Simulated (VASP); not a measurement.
**K: single point with PBE**

Crystal: K.

```
CELL_PARAMETERS angstrom
0.22767 -4.64716 -0.65432
0.99585 1.00395 -6.53866
15.94990 -0.62427 2.22103
ATOMIC_POSITIONS crystal
K 0.27139 0.25150 0.65671
K 0.25230 0.25007 0.07297
K 0.26185 0.25078 0.36484
K 0.77633 0.75208 0.80271
K 0.75724 0.75065 0.21896
K 0.76679 0.75136 0.51084
```

This cell differs from its parent crystal: the distance across one plane changed.

```json
{
  "Program": "VASP 6.6.1",
  "Task": "single point",
  "Functional": "PBE",
  "Potentials or basis": "VASP PAW PBE potentials, release 64 (K_sv)",
  "Cutoff": "500 eV",
  "k mesh": "13 × 9 × 5",
  "Occupations": "gaussian, width 0.15 eV",
  "Spin": "no spin polarisation"
}
```

```json
{
  "Pressure": "-0.2 GPa",
  "Largest force": "0.116 eV/Å",
  "Band gap on the k mesh": "zero (bands 27 and 28 overlap by 1.20 eV)"
}
```

Forces on the atoms (eV/Å):
```
K    0.020 -0.007  0.001
K   -0.113 -0.013 -0.024
K   -0.009  0.000 -0.002
K    0.113  0.013  0.024
K   -0.020  0.007 -0.001
K    0.009  0.000  0.002
```

Stress tensor (GPa, compression positive):
```
-0.26  0.02  0.01
 0.02 -0.06  0.03
 0.01  0.03 -0.16
```

Levels at points of the mesh, in eV from the Fermi level:
| k point | band 23 | band 24 | band 25 | band 26 | band 27 | band 28 | band 29 | band 30 | band 31 | band 32 |
| --- | --- | --- | --- | --- | --- | --- | --- | --- | --- | --- |
| (0.00, 0.00, 0.00) | -15.61 | -15.60 | -2.05 | -1.48 | -1.16 | 0.39 | 0.45 | 1.00 | 1.39 | 1.58 |

It took 14 min on 1 × NVIDIA H100 80GB with 1 thread of AMD EPYC 7R13 Processor (Zen 3), on a shared host, peak memory 3.9 GiB.

Caveat: the cell differs from its parent crystal (the distance across one plane changed).
